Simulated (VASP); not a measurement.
Here is a VASP 6.6.1 calculation.

The input INCAR:

```
SYSTEM = CsSnI3
  ALGO = Normal
  EDIFF = 1E-6
  ENCUT = 500
  GGA = PS
  GGA_COMPAT = .FALSE.
  ISIF = 2
  ISMEAR = 0
  LASPH = .TRUE.
  LCHARG = .FALSE.
  LREAL = .FALSE.
  LWAVE = .FALSE.
  NBANDS = 30
  NELM = 120
  PREC = Accurate
  SIGMA = 0.01
```

File KPOINTS:

```
k-points
0
G
  3 3 3
  0 0 0
```

The input POSCAR:

```
CsSnI3
1.0
    6.2057000000      0.0000000000      0.0000000000
    0.0000000000      6.2057000000      0.0000000000
    0.0000000000      0.0000000000      6.2057000000
Cs Sn I
1 1 3
Direct
    0.0000000000      0.0000000000      0.0000000000
    0.5000000000      0.5000000000      0.5000000000
    0.0000000000      0.5000000000      0.5000000000
    0.5000000000      0.0000000000      0.5000000000
    0.5000000000      0.5000000000      0.0000000000
```

Potentials or basis: VASP PAW PBE potentials, release 64 (Cs_sv, Sn_d, I).

Command:

```console
$ cat potpaw_PBE.64/Cs_sv/POTCAR potpaw_PBE.64/Sn_d/POTCAR potpaw_PBE.64/I/POTCAR > POTCAR
$ mpirun -np 1 vasp_std > vasp.out
```

Task: What does it give for the band gap on the k mesh?

Result: 3.07 eV.

Task: Predict the pressure.

Result: -0.9 GPa.

Caveat: the PAW data sets were made with another functional, which shifts forces and pressure a little; spin-orbit coupling is left out, which moves the levels of the heavy elements; an odd mesh through Γ misses points on the zone boundary, where band edges can lie. A hybrid or GW would open this gap; PBEsol tends to underestimate it.

Timing: the PBEsol single point behind this (5 atoms in its input) needed 39 s (wall time) on one MPI rank of Intel Xeon 8481C. The host was shared with other jobs, which can slow a run.
